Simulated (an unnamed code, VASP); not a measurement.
# CrN in VASP and in the unnamed code

File INCAR:

```
SYSTEM = CrN
PREC = Accurate
ENCUT = 600
EDIFF = 1E-6
ISMEAR = 0
SIGMA = 0.05
LREAL = .FALSE.
LASPH = .TRUE.
NELM = 200
ALGO = Normal
ISIF = 2
LWAVE = .FALSE.
LCHARG = .TRUE.
ISPIN = 2
MAGMOM = 2.1 -2.1 0 0
LORBIT = 11
LMAXMIX = 4
LDAU = .TRUE.
LDAUTYPE = 2
LDAUL = 2 -1
LDAUU = 1 0
LDAUJ = 0 0
LDAUPRINT = 1
GGA = CA
LELF = .TRUE.
LVHAR = .TRUE.
NBANDS = 29
GGA_COMPAT = .FALSE.
```

File KPOINTS:

```
Automatic mesh
0
G
  7 7 7
  0 0 0
```

Contents of POSCAR:

```
CrN
1.0
    2.8962474700      0.0000000000      0.0000000000
   -1.4481237300      2.5082238800      2.8265940400
    0.0000000000      0.0000000000      5.6531880800
Cr N
2 2
Direct
    0.0000000000      0.0000000000      0.0000000000
    0.0000000000      0.0000000000      0.5000000000
    0.6666666667      0.3333333333      0.0833333333
    0.6666666667      0.3333333333      0.5833333333
```

Input for the unnamed code:

```yaml
crystal:
  lattice:
    - [2.89624747, 0.0, 0.0]
    - [-1.44812373, 2.50822388, 2.82659404]
    - [0.0, 0.0, 5.65318808]
  atoms:
    - { symbol: Cr, position: [0.0, 0.0, 0.0], spin: 1.02 }
    - { symbol: "N", position: [0.6666666667, 0.3333333333, 0.0833333333] }
    - { symbol: Cr, position: [0.0, 0.0, 0.5], spin: -1.02 }
    - { symbol: "N", position: [0.6666666667, 0.3333333333, 0.5833333333] }
basis:
  ecutwfc: 420
  ecutrho_ratio: 4
kpoints:
  mp_grid: { grid: [7, 7, 7] }
hamiltonian:
  xc: lda
  hubbard:
    sites:
      - { site: 0, l: d, u_eff: 1.0, starting_ns: [{ spin: up, occupation_matrix: s0up }, { spin: down, occupation_matrix: s0down }] }
      - { site: 2, l: d, u_eff: 1.0, starting_ns: [{ spin: up, occupation_matrix: s2up }, { spin: down, occupation_matrix: s2down }] }
    occupation_matrices:
      s0up:
        matrix:
          - [0.02001, 0.0, 0.0, 0.00285, 0.0]
          - [0.0, 0.02, 0.0, 0.0, 0.0]
          - [0.0, 0.0, 0.97, 0.0, 0.0]
          - [0.00285, 0.0, 0.0, 0.96999, 0.0]
          - [0.0, 0.0, 0.0, 0.0, 0.97]
      s0down:
        matrix:
          - [0.02, 0.0, 0.0, 0.0, 0.0]
          - [0.0, 0.02, 0.0, 0.0, 0.0]
          - [0.0, 0.0, 0.02, 0.0, 0.0]
          - [0.0, 0.0, 0.0, 0.02, 0.0]
          - [0.0, 0.0, 0.0, 0.0, 0.02]
      s2up:
        matrix:
          - [0.02, 0.0, 0.0, 0.0, 0.0]
          - [0.0, 0.02, 0.0, 0.0, 0.0]
          - [0.0, 0.0, 0.02, 0.0, 0.0]
          - [0.0, 0.0, 0.0, 0.02, 0.0]
          - [0.0, 0.0, 0.0, 0.0, 0.02]
      s2down:
        matrix:
          - [0.02001, 0.0, 0.0, 0.00285, 0.0]
          - [0.0, 0.02, 0.0, 0.0, 0.0]
          - [0.0, 0.0, 0.97, 0.0, 0.0]
          - [0.00285, 0.0, 0.0, 0.96999, 0.0]
          - [0.0, 0.0, 0.0, 0.0, 0.97]
    ns_hold: { iters: 8 }
scf:
  occupations: { method: gaussian, width: 0.05 }
  lower_state_search: "off"
  max_iter: 150
output:
  forces: true
  stress: true
  eigenvalues: true
  populations: true
  hubbard: { sites: [{ site: 0, l: d }, { site: 2, l: d }] }
magnetization:
  spin_polarized: true
  spin_locking: { lock_spins: true, n_iters: 12 }
```

Alike in both runs: task single point; functional LDA; k mesh 7 × 7 × 7; occupations gaussian, width 0.05 eV; collinear spin; Hubbard terms Cr d U = 1.0 eV.

```csv
,VASP,unnamed code
version,VASP 6.6.1,unnamed code
potentials or method,"VASP PAW LDA potentials, release 64 (Cr_pv, N)","scalar-relativistic, plane waves, PAW"
plane-wave cutoff (eV),600,420
valence electrons in the cell,34,38
```

```csv
,VASP,unnamed code,unnamed code less VASP
gap on the k mesh at the Fermi level (eV),none,none,-
rms of the force components (eV/Å),0.074,0.075,+0.0013
net moment per atom (μB),0.00,0.00,0.000
size of the moment on the site where the two differ most (μB),2.22,2.10,-0.122
```

LDA's correlation is that of Perdew and Zunger in VASP and of Perdew and Wang (1992) in the unnamed code. Site moments also hang on the region over which each program counts them. The programs project onto different local orbitals, so the same U acts differently, and such runs can settle in different states. A gap of «none» marks a metal or a gap that the smearing closes. VASP's potentials hold 34 valence electrons a cell and the unnamed code's 38, so a difference there can come from the potentials and not from the codes. The unnamed code's warnings: filled band counts differ across k points, specified occupation not kept, stress scf threshold loose.

Cost of the runs:

- unnamed code: 53 s of wall time on 2 threads of an Arm Neoverse N1, started by `dft run input.yaml --threads 2 --pin off --max-ram 3072MiB --backend cpu --events-out ev --progress --plain --runs-dir out`.

Each time is that of a single run on a shared host, so it is rough. A run may also have computed things that aren't shown. The unnamed code was a development build. These times show the scale of the cost.
